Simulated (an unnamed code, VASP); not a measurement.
Two plane-wave programs on Si4O7

```
Si O
1.0
     5.02807    0.00000    0.00000
     0.00000    5.02807    0.00000
     0.00000    0.00000    7.00887
Si O
4 7
Direct
  0.29807 0.29807 0.00000
  0.20193 0.79807 0.25000
  0.70193 0.70193 0.50000
  0.79807 0.20193 0.75000
  0.39805 0.73956 0.42838
  0.76044 0.89805 0.67838
  0.60195 0.26044 0.92838
  0.73956 0.39805 0.57162
  0.89805 0.76044 0.32162
  0.23288 0.25271 0.21258
  0.10195 0.23956 0.82162
```

Change from the starting cell: O vacancy; atom 10 moved 0.750 of the way to it and +0.450 Å across, host rigid.

Alike in both runs: task single point; functional PBEsol; k mesh 4 × 4 × 4; occupations gaussian, width 0.05 eV; no spin polarisation.

|  | VASP | unnamed code |
| --- | --- | --- |
| version | VASP 6.6.1 | unnamed code |
| potentials or method | VASP PAW PBE potentials, release 64 (Si, O) | scalar-relativistic, plane waves, PAW |
| plane-wave cutoff (eV) | 520 | 420 |
| valence electrons in the cell | 58 | 58 |

The unnamed code gave:

* gap on the k mesh at the Fermi level (eV): 1.34
* least direct gap on the mesh (eV): 1.37
* pressure (GPa): -1.0
* traceless stress, the component that is largest in VASP (GPa): -4.14
* rms of the force components (eV/Å): 0.677

**Question.** Estimate VASP's values.

**Answer.** gap on the k mesh at the Fermi level (eV): 1.33; least direct gap on the mesh (eV): 1.36; pressure (GPa): -0.6; traceless stress, the component that is largest in VASP (GPa): -4.39; rms of the force components (eV/Å): 0.713.

VASP's potentials were made for PBE, not for PBEsol, and the unnamed code warns of the same on its side. Atom by atom the forces differ by 0.050 eV/Å (rms over components).

Run times:

|  | VASP | unnamed code |
| --- | --- | --- |
| wall time | not given | 13 s |
| run on | 1 core | 4 threads |
| processor | virtual AMD Turin | Arm Neoverse V1 |
| launch command | `mpirun -np 1 vasp_std > vasp.out` | `dft run input.yaml --threads 4 --pin off --max-ram 8192MiB --backend cpu --events-out ev --progress --plain --runs-dir out` |

Each run was timed once on a shared host, so it is rough. A run may also have computed things that aren't shown. The unnamed code was a development build.
